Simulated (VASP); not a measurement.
**MnO: single point with PBE**

MnO:

```
Mn O
1.0
     0.00000    2.22000    2.22000
     2.22000    0.00000    2.22000
     2.22000    2.22000    0.00000
Mn O
1 1
Direct
  0.00000 0.00000 0.00000
  0.50000 0.50000 0.50000
```

```
Program                : VASP 6.6.1
Task                   : single point
Functional             : PBE
Potentials or basis    : VASP PAW PBE potentials, release 64 (Mn_pv, O)
Cutoff                 : 600 eV
k mesh                 : 7 × 7 × 7
Occupations            : gaussian, width 0.1 eV
Spin                   : no spin polarisation
Dipole correction      : no
Further INCAR settings : ALGO = Normal; EDIFF = 1e-06; NBANDS = 16
```

| Item | Value |
| --- | --- |
| Pressure | -33.4 GPa |

Levels at points of the mesh, in eV from the Fermi level:
```tsv
k point	band 8	band 9	band 10	band 11	band 12	band 13
(0.00, 0.00, 0.00)	-1.14	-1.14	-1.14	-0.59	-0.59	0.42
```

It used 19 s of CPU time on 1 thread of AMD EPYC 7R13 Processor (Zen 3), on a shared host.

Caveat: an odd number of electrons without spin polarisation forces a metal; a magnetic or distorted state may lie lower; the run has no spin polarisation; semilocal functionals often make such compounds metallic where correlation or magnetic order opens a gap, which also shifts bond lengths. With open d or f shells a metallic result of PBE can be an artefact of self-interaction; +U or a hybrid may open a gap.
